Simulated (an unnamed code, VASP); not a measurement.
# Two plane-wave programs on Cu

```
Cu
1.0
     8.50000    0.00000    0.00000
     0.00000    8.50000    0.00000
     0.00000    0.00000    8.50000
Cu
1
Direct
  0.00000 0.00000 0.00000
```

Alike in both runs: task single point; functional PBE; k mesh 1 × 1 × 1; collinear spin.

```csv
,VASP,unnamed code
version,VASP 6.6.1,unnamed-code development build
potentials or method,"VASP PAW PBE potentials, release 64 (Cu)",scalar-relativistic
plane-wave cutoff (eV),520,1252
occupations,"fermi-dirac, width 0.1 eV",fermi-dirac
```

The unnamed code gave:

- net moment per atom (μB): 0.98
- size of the moment on the site where the two differ most (μB): 0.97

**Question.** Which values does VASP return?

**Answer.** net moment per atom (μB): 0.98; size of the moment on the site where the two differ most (μB): 0.32.

Site moments also hang on the region over which each program counts them. The unnamed code's warnings: negative dielectric reading.
